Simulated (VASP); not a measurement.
Here is a VASP 6.6.1 calculation.

File POSCAR:

```
AlN
1.0
    3.1066937622      0.0000000000      0.0000000000
   -1.5533468811      2.6904757198      0.0000000000
    0.0000000000      0.0000000000      4.9785915530
Al N
2 2
Direct
    0.3333333333      0.6666666667     -0.0032954729
    0.6666666667      0.3333333333      0.4967045271
    0.3333333333      0.6666666667      0.3782954729
    0.6666666667      0.3333333333      0.8782954729
```

The input INCAR.step1:

```
SYSTEM = AlN
PREC = Accurate ; ENCUT = 500
EDIFF = 1E-8 ; ISMEAR = 0
SIGMA = 0.01 ; LREAL = .FALSE.
LASPH = .TRUE. ; NELM = 80
ALGO = Normal ; LWAVE = .TRUE.
LCHARG = .FALSE. ; GGA = PS
```

INCAR.step2

```
SYSTEM = AlN
PREC = Accurate ; ENCUT = 500
EDIFF = 1E-8 ; ISMEAR = 0
SIGMA = 0.01 ; LREAL = .FALSE.
LASPH = .TRUE. ; NELM = 1
ALGO = Exact ; LWAVE = .TRUE.
LCHARG = .FALSE. ; GGA = PS
NBANDS = 38 ; LOPTICS = .TRUE.
ISTART = 1
```

Contents of INCAR.step3:

```
SYSTEM = AlN
PREC = Accurate ; ENCUT = 500
EDIFF = 1E-8 ; ISMEAR = 0
SIGMA = 0.01 ; LREAL = .FALSE.
LASPH = .TRUE. ; ALGO = EVGW0
LWAVE = .FALSE. ; LCHARG = .FALSE.
GGA = PS ; NELMGW = 1
NBANDS = 38 ; ENCUTGW = 60
NOMEGA = 48 ; PRECFOCK = Fast
ISTART = 1 ; NBANDSGW = 16
```

The input KPOINTS:

```
Automatic mesh
0
G
  6 6 2
  0 0 0
```

Potentials or basis: VASP PAW PBE potentials, release 64 (Al_GW, N_GW).

Run with:

```console
$ cat potpaw_PBE.64/Al_GW/POTCAR potpaw_PBE.64/N_GW/POTCAR > POTCAR
$ cp INCAR.step1 INCAR
$ mpirun -np 1 vasp_std > vasp.out
$ cp INCAR.step2 INCAR
$ mpirun -np 1 vasp_std > vasp.out
$ cp INCAR.step3 INCAR
$ mpirun -np 1 vasp_std > vasp.out
```

Q: Predict the quasiparticle gap.

A: 5.48 eV.

Q: Predict the least direct quasiparticle gap.

A: 5.48 eV.

Q: Predict the band gap on the k mesh, mean-field level.

A: 4.16 eV, direct.

Caveat: the k points lie up to 0.63 Å⁻¹ apart; bands, screening cutoff and mesh are small and nothing is extrapolated, so the quasiparticle values aren't converged.

Cost: the VASP run behind this (4 atoms in its input) took 4.6 min of wall time on one MPI rank of Intel Xeon 8259CL. The host was shared with other jobs.
